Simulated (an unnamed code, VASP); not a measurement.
## Ni in VASP and in the unnamed code

The input INCAR:

```
ALGO = Normal
EDIFF = 1E-7
ENCUT = 520
GGA = PS
ISIF = 2
ISMEAR = -1
ISPIN = 2
LASPH = True
LCHARG = False
LMAXMIX = 4
LORBIT = 11
LREAL = False
LWAVE = False
MAGMOM = 0.527 0.527
NBANDS = 21
NELM = 150
PREC = Accurate
SIGMA = 0.05
```

Contents of KPOINTS:

```
k-points
0
Gamma
  13 13 13
```

POSCAR

```
Ni
1.0
    0.0000000000      2.3727965396      2.3727965396
    2.3727965396      0.0000000000      2.3727965396
    2.3727965396      2.3727965396      0.0000000000
Ni
2
Direct
    0.0000000000      0.0000000000      0.0000000000
    0.5000000000      0.5000000000      0.5000000000
```

Input for the unnamed code:

```yaml
crystal:
  lattice:
    - [0.0, 2.3727965396, 2.3727965396]
    - [2.3727965396, 0.0, 2.3727965396]
    - [2.3727965396, 2.3727965396, 0.0]
  atoms:
    - { symbol: Ni, position: [0.0, 0.0, 0.0], spin: 0.527 }
    - { symbol: Ni, position: [0.5, 0.5, 0.5], spin: 0.527 }
hamiltonian:
  xc: pbesol
  pseudopotentials:
    kind: paw
    paw:
      Ni: "pseudopotentials/Ni.paw"
basis:
  ecutwfc: 420
  fft_grid_basis: typed
kpoints:
  mp_grid: { grid: [13, 13, 13], shift: [0, 0, 0] }
magnetization:
  spin_polarized: true
scf:
  occupations: { method: fermi_dirac, width: 0.05 }
  lower_state_search: "off"
output:
  stress: true
```

Alike in both runs: task single point; functional PBEsol; k mesh 13 × 13 × 13; occupations fermi-dirac, width 0.05 eV; collinear spin.

|  | VASP | unnamed code |
| --- | --- | --- |
| version | VASP 6.6.1 | unnamed code |
| potentials or method | VASP PAW PBE potentials, release 64 (Ni) | plane waves (420 eV) with PAW, scalar-relativistic |
| plane-wave cutoff (eV) | 520 | 420 |
| valence electrons in the cell | 20 | 36 |

|  | VASP | unnamed code | unnamed code less VASP |
| --- | --- | --- | --- |
| pressure (GPa) | -13.6 | -13.6 | -0.02 |
| net moment per atom (μB) | 0.63 | 0.65 | +0.020 |
| size of the moment on the site where the two differ most (μB) | 0.64 | 0.67 | +0.033 |

VASP's potentials were made for PBE, not for PBEsol, and the unnamed code warns of the same on its side. Site moments also hang on the region over which each program counts them. With one functional, cell and mesh, what is left measures potentials, basis and numerics. VASP's potentials hold 20 valence electrons a cell and the unnamed code's 36, so a difference there can come from the potentials and not from the codes.
